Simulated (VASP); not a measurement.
Here is a VASP 6.6.1 calculation.

The input INCAR:

```
SYSTEM = Ga2O3
ALGO     = Normal         ! electronic algorithm
EDIFF    = 1E-6           ! SCF threshold, eV
ENCUT    = 600            ! plane-wave cutoff, eV
GGA      = RP             ! functional
GGA_COMPAT= .False.      
ISIF     = 2              ! what is computed and relaxed
ISMEAR   = 0              ! smearing method
LASPH    = .True.         ! aspherical terms in the spheres
LCHARG   = .False.        ! write CHGCAR
LREAL    = .False.        ! projectors in reciprocal space
LWAVE    = .False.        ! write WAVECAR
NBANDS   = 55             ! bands
NELM     = 120            ! most SCF steps
PREC     = Accurate       ! precision mode
SIGMA    = 0.1            ! smearing width, eV
```

The input KPOINTS:

```
k-points
0
Gamma
  6 6 6
  0 0 0
```

The input POSCAR:

```
Ga2O3
1.0
    2.5491488818      1.4717517931      4.5787152957
   -2.5491488818      1.4717517931      4.5787152957
    0.0000000000     -2.9435035862      4.5787152957
Ga O
4 6
Direct
    0.8557003369      0.8557003369      0.8557003369
    0.6442996631      0.6442996631      0.6442996631
    0.1442996631      0.1442996631      0.1442996631
    0.3557003369      0.3557003369      0.3557003369
    0.0534642317      0.4465357683      0.7500000000
    0.7500000000      0.0534642317      0.4465357683
    0.4465357683      0.7500000000      0.0534642317
    0.9465357683      0.5534642317      0.2500000000
    0.2500000000      0.9465357683      0.5534642317
    0.5534642317      0.2500000000      0.9465357683
```

Potentials or basis: VASP PAW PBE potentials, release 64 (Ga_d, O).

The run is started by

```sh
$ cat potpaw_PBE.64/Ga_d/POTCAR potpaw_PBE.64/O/POTCAR > POTCAR
$ mpirun -np 1 vasp_std > vasp.out
```

Problem. Predict the pressure.

Solution. 0.7 GPa.

Problem. What does it give for the largest force?

Solution. 0.038 eV/Å.

Stress tensor (GPa, compression positive):
```
0.64 0.00 0.00
0.00 0.64 0.00
0.00 0.00 0.96
```

Caveat: the PAW data sets were made with another functional, which shifts forces and pressure a little.

Run time: the RPBE single point behind this (10 atoms in its input) needed 5.5 min of wall time on one MPI rank of virtual AMD Turin. The host was shared with other jobs.
